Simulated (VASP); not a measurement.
**Re: relaxation of cell and atoms with LDA**

Re:

```
Re
1.0
    -1.54319    1.54319    1.54319
     1.54319   -1.54319    1.54319
     1.54319    1.54319   -1.54319
Re
1
Direct
  0.00000 0.00000 0.00000
```

This isn't the form of Re at room conditions, which is hcp.

| Property | Result |
| --- | --- |
| Program | VASP 6.6.1 |
| Task | relaxation of cell and atoms |
| Functional | LDA |
| Potentials or basis | VASP PAW LDA potentials, release 64 (Re) |
| Cutoff | 600 eV |
| k mesh | 14 × 14 × 14 |
| Occupations | gaussian, width 0.1 eV |
| Spin | no spin polarisation |
| Dipole correction | no |
| Further INCAR settings | ALGO = Normal; EDIFF = 1e-07; IBRION = 2; EDIFFG = -0.002; NSW = 100; ISIF = 3 |

The relaxed volume is 14.51 Å³/atom and the relaxed cell is a = 2.661 Å, b = 2.661 Å, c = 2.661 Å, α = 109.47°, β = 109.47°, γ = 109.47°. The space group after relaxing (to 0.1 Å) is Im-3m (No. 229). The energy gained by relaxing is 3.1 meV/atom and the ionic steps are 4. The pressure after relaxing is 0.0 GPa and the band gap on the k mesh is zero (an odd number of electrons rules out a gap without spin polarisation).

Step by step:
```tsv
step	energy change (eV)	largest force (eV/Å)	pressure (GPa)	volume (Å³)
1	0.0000	0.0000	-5.15	14.70
2	0.0567	0.0000	25.54	13.72
3	-0.0031	0.0000	-0.13	14.51
4	-0.0031	0.0000	-0.02	14.51
```

Final structure:
```
Re
1.0
    -1.53644    1.53644    1.53644
     1.53644   -1.53644    1.53644
     1.53644    1.53644   -1.53644
Re
1
Direct
  0.00000 0.00000 0.00000
```

Levels at points of the mesh, in eV from the Fermi level:
```tsv
k point	band 1	band 2	band 3	band 4	band 5	band 6	band 7
(0.00, 0.00, 0.00)	-10.82	-2.79	-2.79	-2.79	0.74	0.74	15.63
(0.50, 0.00, 0.00)	-7.65	-5.10	0.13	0.64	1.54	4.64	10.33
(0.50, 0.50, 0.50)	-7.31	-7.31	3.66	3.66	3.66	8.18	8.18
```

Run time: 20 s on 1 thread of Intel Xeon 8481C, on a shared host, peak memory 0.15 GiB.

Caveat: spin-orbit coupling is left out, which moves the levels of the heavy elements.
